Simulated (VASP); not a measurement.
Runs of VASP 6.6.1 on VO2. The structure is that of space group P4_2/mnm (No. 136), or close to it. The cells are those of the table. 

```csv
task,level,potentials or basis,cell,gap on the mesh (eV),pressure (GPa),moment (μB),relaxed volume (Å³/atom),largest force (eV/Å)
single point,LDA,"VASP PAW LDA potentials, release 64 (V_sv, O)","a = 4.537, b = 4.537, c = 3.065 Å, 6 atoms",none,-25.6,2.00,-,0.33
relaxation of cell and atoms,PBEsol+D4,"VASP PAW PBE potentials, release 64 (V_sv, O)","relaxed from a = 4.507, b = 4.507, c = 3.044 Å, 6 atoms",none,0.0,1.96,(c),-
relaxation of cell and atoms,revPBE+D4,"VASP PAW PBE potentials, release 64 (V_sv, O)","relaxed from a = 4.507, b = 4.507, c = 3.044 Å, 6 atoms",none,0.0,2.00,9.73,-
single point,RPBE,"VASP PAW PBE potentials, release 64 (V_sv, O)","a = 4.567, b = 4.567, c = 3.085 Å, 6 atoms",none,-10.6,2.00,-,0.23
relaxation of cell and atoms,PBE+D4,"VASP PAW PBE potentials, release 64 (V_sv, O)","relaxed from a = 4.507, b = 4.507, c = 3.044 Å, 6 atoms",none,0.0,2.00,(b),-
relaxation of cell and atoms,revPBE,"VASP PAW PBE potentials, release 64 (V_sv, O)","relaxed from a = 4.507, b = 4.507, c = 3.044 Å, 6 atoms",none,0.0,2.00,10.14,-
relaxation of cell and atoms,RPBE+D4,"VASP PAW PBE potentials, release 64 (V_sv, O)","relaxed from a = 4.507, b = 4.507, c = 3.044 Å, 6 atoms",none,0.0,2.00,9.76,-
single point,PBE,"VASP PAW PBE potentials, release 64 (V_sv, O)","a = 4.596, b = 4.596, c = 3.104 Å, 6 atoms",none,-18.7,2.00,-,0.25
relaxation of cell and atoms,RPBE,"VASP PAW PBE potentials, release 64 (V_sv, O)","relaxed from a = 4.507, b = 4.507, c = 3.044 Å, 6 atoms",none,0.0,2.00,10.22,0.01
single point,PBE exchange alone,"VASP PAW PBE potentials, release 64 (V_sv, O)","a = 4.507, b = 4.507, c = 3.044 Å, 6 atoms",none,12.2,2.00,-,0.15
single point,PBE,"VASP PAW PBE potentials, release 64 (V_sv, O)","a = 4.537, b = 4.537, c = 3.065 Å, 6 atoms",none,(a),2.00,-,0.25
```

Alike in all rows: spin collinear, ferromagnetic start; k mesh 6 × 6 × 9; cutoff (eV) 600; smearing fermi-dirac 0.05 eV.

Fill in the values left out.

(a) -12.2; (b) 9.79; (c) 9.54.

Caveats: semilocal functionals often make such compounds metallic where correlation or magnetic order opens a gap, which also shifts bond lengths; the PAW data sets were made with another functional, which shifts forces and pressure a little (at least some runs); the stress differs along the axes, from -39 to -19 GPa (at least some runs); the stress differs along the axes, from -21 to -5 GPa (at least some runs); the stress differs along the axes, from -29 to -14 GPa (at least some runs); the stress differs along the axes, from 3 to 17 GPa (at least some runs); the stress differs along the axes, from -23 to -7 GPa (at least some runs).

A gap of «none» marks levels without a gap at the run's occupations.

Timing: 11 timed runs behind this (inputs of 6 atoms) took 5.7 to 31 min of wall time each (median 8 min), on one MPI rank of various AMD EPYC and Intel Xeon processors. For example: PBE single point (2 runs), 5.9 to 6 min each; RPBE single point, 7.7 min; PBE+D4 cell relaxation, 8 min; PBEsol+D4 cell relaxation, 13 min; RPBE+D4 cell relaxation, 16 min; revPBE cell relaxation, 31 min. Launch command: `mpirun -np 1 vasp_std > vasp.out`. This isn't a like-for-like benchmark. The hosts were shared with other jobs.
